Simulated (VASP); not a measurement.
MgS, 4 atoms in the cell. Symmetry: P6_3/mmc, No. 194, hexagonal system. Conventional cell: a = 3.645 Å, b = 3.645 Å, c = 6.147 Å, α = 90.00°, β = 90.00°, γ = 120.00°. Within 3.4 Å of Mg (site symmetry -3m) lie 6 S at 2.61 Å and 2 Mg at 3.07 Å. S (site symmetry -6m2) has 6 Mg at 2.61 Å within 3.4 Å. 

| Item | Value |
| --- | --- |
| Program | VASP 6.6.1 |
| Task | G0W0 quasiparticle levels |
| Functional | PBEsol |
| Potentials or basis | VASP PAW PBE potentials, release 64 (Mg_GW, S_GW) |
| Cutoff | 500 eV |
| k mesh | 6 × 6 × 2 |
| Occupations | gaussian, width 0.01 eV |
| Spin | no spin polarisation |
| Dipole correction | no |
| GW scheme | G0W0 |
| GW iterations | 1 |
| Cutoff of the response function | 60 |
| Frequency points | 48 |
| Empty bands | 185 |
| Further INCAR settings | ALGO = EVGW0; EDIFF = 1e-08; NBANDS = 193 |

Potentials or basis: VASP PAW PBE potentials, release 64 (Mg_GW, S_GW).

The run is started by

```bash
$ cat potpaw_PBE.64/Mg_GW/POTCAR potpaw_PBE.64/S_GW/POTCAR > POTCAR
$ cp INCAR.step1 INCAR
$ mpirun -np 1 vasp_std > vasp.out
$ cp INCAR.step2 INCAR
$ mpirun -np 1 vasp_std > vasp.out
$ cp INCAR.step3 INCAR
$ mpirun -np 1 vasp_std > vasp.out
```

Hardware: 1 thread of Intel Xeon 8259CL (shared host).

Estimate the wall time of this run.

It took 22 min on 1 thread of Intel Xeon 8259CL, on a shared host, peak memory 1.2 GiB. Counts: k points 14.
